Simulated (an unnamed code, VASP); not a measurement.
**Two plane-wave programs on AlAs**

The input INCAR:

```
PREC = Accurate ; ENCUT = 500
EDIFF = 1E-6 ; ISMEAR = 0
SIGMA = 0.05 ; LREAL = F
LASPH = T ; NELM = 120
ALGO = Normal ; ISIF = 2
LWAVE = F ; LCHARG = T
GGA = PE ; LELF = T
LVHAR = T ; NBANDS = 11
GGA_COMPAT = F
```

The input KPOINTS:

```
regular mesh
0
Gamma
  8 8 8
```

POSCAR

```
AlAs
1.0
    0.0000000000      2.9115075758      2.9115075758
    2.9115075758      0.0000000000      2.9115075758
    2.9115075758      2.9115075758      0.0000000000
Al As
1 1
Direct
    0.0000000000      0.0000000000      0.0000000000
    0.7500000000      0.7500000000      0.7500000000
```

Input for the unnamed code:

```yaml
crystal:
  lattice:
    - [0.0, 2.9115075758, 2.9115075758]
    - [2.9115075758, 0.0, 2.9115075758]
    - [2.9115075758, 2.9115075758, 0.0]
  atoms:
    - { symbol: Al, position: [0.0, 0.0, 0.0] }
    - { symbol: As, position: [0.75, 0.75, 0.75] }
basis:
  ecutwfc: 420
kpoints:
  mp_grid: { grid: [8, 8, 8] }
hamiltonian:
  xc: pbe
  pseudopotentials: { kind: paw, paw: { folder: soft_1 } }
scf:
  occupations: { method: gaussian, width: 0.05 }
output:
  forces: true
  stress: true
  eigenvalues: true
  write_density: true
  write_potential: true
  elf: true
  volumetric_format: npy
```

Change from the starting cell: mode 4 frozen in at +0.000 Å, equal normal strain along x, y and z +0.0167.

Alike in both runs: task single point; functional PBE; k mesh 8 × 8 × 8; occupations gaussian, width 0.05 eV; no spin polarisation.

|  | VASP | unnamed code |
| --- | --- | --- |
| version | VASP 6.6.1 | unnamed code |
| potentials or method | VASP PAW PBE potentials, release 64 (Al, As), cutoff 500 eV | scalar-relativistic, plane waves, PAW |
| valence electrons in the cell | 8 | 18 |

The unnamed code gave:

| Property | Result |
| --- | --- |
| gap on the k mesh at the Fermi level (eV) | 1.40 |
| least direct gap on the mesh (eV) | 1.40 |
| pressure (GPa) | -3.0 |

Problem. Estimate VASP's values.

Solution. gap on the k mesh at the Fermi level (eV): 1.40; least direct gap on the mesh (eV): 1.40; pressure (GPa): -2.8.

VASP's potentials hold 8 valence electrons a cell and the unnamed code's 18, so a difference there can come from the potentials and not from the codes.

Time and hardware:

- unnamed code: 4.8 s of wall time on 1 thread of an Arm Neoverse N1, started by `dft run input.yaml --threads 1 --pin off --max-ram 2048MiB --backend cpu --events-out ev --progress --plain --runs-dir out`.

Each run was timed once on a host shared with other jobs, which can slow it. A time includes anything else that the run computed. The unnamed code was a development build.
